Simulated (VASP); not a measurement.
Wanted: the native input for a VASP 6.6.1 run.

- Task: single point
- Functional: PBE
- Dispersion: D3(BJ)
- Potentials or basis: VASP PAW PBE potentials, release 64 (Pb_d, Se)
- Cutoff: 520 eV
- k mesh: 10 × 10 × 10
- Occupations: gaussian, width 0.03 eV
- Spin: no spin polarisation
- Dipole correction: no
- Further INCAR settings: ALGO = Normal; EDIFF = 1e-06; NBANDS = 17

The structure of PbSe lies in POSCAR:

```
PbSe
1.0
    0.0000000000      3.0621500000      3.0621500000
    3.0621500000      0.0000000000      3.0621500000
    3.0621500000      3.0621500000      0.0000000000
Pb Se
1 1
Direct
   -0.0122462975     -0.0122462975      0.0122462975
    0.5000000000      0.5000000000      0.5000000000
```

This cell differs from its parent crystal: all Pb atoms moved +0.075 Å, as atom 1 towards its neighbour atom 2 (Se) at 3.062 Å.

One way to write it, as run:

INCAR

```
PREC = Accurate
ENCUT = 520
EDIFF = 1E-6
ISMEAR = 0
SIGMA = 0.03
LREAL = F
LASPH = T
NELM = 80
ALGO = Normal
ISIF = 2
LWAVE = F
LCHARG = T
GGA = PE
IVDW = 12
LELF = T
LVHAR = T
NBANDS = 17
```

KPOINTS

```
regular mesh
0
Gamma
  10 10 10
```

Potentials or basis: VASP PAW PBE potentials, release 64 (Pb_d, Se).

Command:

```bash
$ cat potpaw_PBE.64/Pb_d/POTCAR potpaw_PBE.64/Se/POTCAR > POTCAR
$ mpirun -np 1 vasp_std > vasp.out
```

Results of the run:

| Item | Value |
| --- | --- |
| Pressure | 0.3 GPa |
| Largest force | 0.054 eV/Å |
| Band gap on the k mesh | 0.37 eV |
| Dispersion energy per atom | -0.368 eV |

Caveat: the cell differs from its parent crystal (all Pb atoms moved +0.075 Å, as atom 1 towards its neighbour atom 2 (Se) at 3.062 Å); spin-orbit coupling is left out, which moves the levels of the heavy elements.

Wall time 28 s on 1 thread of Intel(R) Xeon(R) 6975P-C (Granite Rapids) (shared host), peak memory 0.25 GiB.
